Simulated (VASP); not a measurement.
The system is AgAu.

```xyz
2
Lattice="2.9180 0.0000 0.0000 0.0000 2.9180 0.0000 0.0000 0.0000 4.1895" Properties=species:S:1:pos:R:3 pbc="T T T"
Ag    0.0000    0.0000    0.0000
Au    1.4590    1.4590    2.0948
```

```yaml
Program: VASP 6.6.1
Task: relaxation of cell and atoms
Functional: PBEsol-based screened hybrid with 25 % exact exchange
Potentials_or_basis: VASP PAW PBE potentials, release 64 (Ag, Au)
Cutoff: 500 eV
k_mesh: 5 × 5 × 3
Occupations: fermi-dirac, width 0.05 eV
Spin: no spin polarisation
```

At the start: pressure -6.5 GPa; volume 17.84 Å³/atom.

**Question.** Where does the relaxation end?

**Answer.** Over 6 steps the energy falls by 20.6 meV/atom and the volume is 16.88 Å³/atom (-5.3 %); space group P4/mmm (No. 123, to 0.1 Å) before and after.

Step by step:
```
step  energy change (eV)  largest force (eV/Å)  pressure (GPa)  volume (Å³)
   1              0.0000                0.0000           -6.46        35.67
   2             -0.0017                0.0000            7.98        32.09
   3             -0.0411                0.0000           -0.05        33.77
   4             -0.0411                0.0000            0.13        33.73
   5             -0.0411                0.0000           -0.17        33.80
   6             -0.0411                0.0000           -0.03        33.76
```

Final structure:
```xyz
2
Lattice="2.8646 0.0000 0.0000 0.0000 2.8646 0.0000 0.0000 0.0000 4.1147" Properties=species:S:1:pos:R:3 pbc="T T T"
Ag    0.0000    0.0000    4.1147
Au    1.4323    1.4323    2.0574
```

Caveat: the k points lie up to 0.51 Å⁻¹ apart in the final cell, too coarse for converged energies and pressures of a metal; the PAW data sets were made with another functional, which shifts forces and pressure a little.

Cost: the VASP run behind this (2 atoms in its input) took 28 min (wall time) on one MPI rank of Intel Xeon 6975P-C (Granite Rapids). Command: `mpirun -np 1 vasp_std > vasp.out`. The host was shared, so the time is rough.
